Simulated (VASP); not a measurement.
Input of a VASP 6.6.1 run:

File INCAR:

```
SYSTEM = Ni3O2
PREC     = Accurate       ! precision mode
ENCUT    = 520            ! plane-wave cutoff, eV
EDIFF    = 1E-6           ! SCF threshold, eV
ISMEAR   = -1             ! smearing method
SIGMA    = 0.15           ! smearing width, eV
LREAL    = .False.        ! projectors in reciprocal space
LASPH    = .True.         ! aspherical terms in the spheres
NELM     = 60             ! most SCF steps
ALGO     = Normal         ! electronic algorithm
ISIF     = 2              ! what is computed and relaxed
LWAVE    = .False.        ! write WAVECAR
LCHARG   = .True.         ! write CHGCAR
GGA      = PS             ! functional
LELF     = .True.         ! ELF
LVHAR    = .True.       
NBANDS   = 29             ! bands
```

The input KPOINTS:

```
regular mesh
0
Gamma
  12 12 12
  0 0 0
```

The input POSCAR:

```
Ni3O2
1.0
    2.8548497698      1.6482482830      1.9196006780
   -2.8548497698      1.6482482830      1.9196006780
    0.0000000000     -3.2964965662      1.9196006779
Ni O
3 2
Direct
    0.5000000000     -0.0000014191      1.0000014191
    1.0000014191      0.5000000000     -0.0000014191
   -0.0000014191      1.0000014191      0.5000000000
    0.2771997102      0.2771997102      0.2771997102
    0.7228002898      0.7228002898      0.7228002898
```

Potentials or basis: VASP PAW PBE potentials, release 64 (Ni, O).

Command:

```sh
$ cat potpaw_PBE.64/Ni/POTCAR potpaw_PBE.64/O/POTCAR > POTCAR
$ mpirun -np 1 vasp_std > vasp.out
```

Question: Predict the largest force.

Answer: 0.050 eV/Å.

Question: What does it give for the band gap on the k mesh?

Answer: Zero (bands 21 and 22 overlap by 0.89 eV).

Question: What does it give for the pressure?

Answer: 0.6 GPa.

Forces on the atoms (eV/Å):
```
Ni   0.000  0.000  0.000
Ni   0.000  0.000  0.000
Ni   0.000  0.000  0.000
O    0.000  0.000  0.050
O    0.000  0.000 -0.050
```

Caveat: the PAW data sets were made with another functional, which shifts forces and pressure a little; the run has no spin polarisation. Spin polarisation is off, so any magnetic state and its effect on volume and gap are missing.

The PBEsol single point behind this (5 atoms in its input) took 5.2 min of wall time on one MPI rank of Intel Xeon Platinum 8259CL (Skylake/Cascade Lake). The host was shared with other jobs.
